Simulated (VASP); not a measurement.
A run of VASP 6.6.1 is set up as follows.

INCAR

```
SYSTEM = AlAs
PREC = Accurate
ENCUT = 400
EDIFF = 1E-6
ISMEAR = 0
SIGMA = 0.05
LREAL = .False.
LASPH = .True.
NELM = 120
ALGO = Normal
ISIF = 2
LWAVE = .False.
LCHARG = .False.
LDIPOL = .True.
IDIPOL = 3
DIPOL = 0.5 0.5 0.372
GGA = PE
IVDW = 12
NBANDS = 16
GGA_COMPAT = .False.
NELMDL = -8
```

File KPOINTS:

```
Automatic mesh
0
Gamma
  9 9 1
  0 0 0
```

POSCAR

```
AlAs
1.0
    4.0381638196      0.0000000000      0.0000000000
   -2.0190819098      3.4971524524      0.0000000000
    0.0000000000      0.0000000000     18.4172774201
Al As
2 2
Direct
    0.3333333333      0.6666666667      0.2692384220
    0.8888888889      0.1111111111      0.4999260863
    0.6666666667      0.3333333333      0.2443357885
    0.5555555556      0.4444444444      0.4750234527
```

Potentials or basis: VASP PAW PBE potentials, release 64 (Al, As).

Launch:

```console
$ cat potpaw_PBE.64/Al/POTCAR potpaw_PBE.64/As/POTCAR > POTCAR
$ mpirun -np 1 vasp_std > vasp.out
```

Predict the band gap on the k mesh.

0.91 eV (least direct gap 1.21 eV).

What does it give for the largest force?

0.120 eV/Å.

Forces in eV/Å, atoms in the order of the input:
```
Al   0.003 -0.002  0.090
Al   0.016 -0.009  0.016
As   0.062 -0.036 -0.031
As  -0.081  0.047 -0.075
```

Caveat: the cell differs from its parent crystal (layers slid over each other).

The PBE+D3(BJ) single point behind this (4 atoms in its input) needed 1.8 min of wall time on one MPI rank of Intel Xeon 8481C. The host was shared with other jobs, which can slow a run.
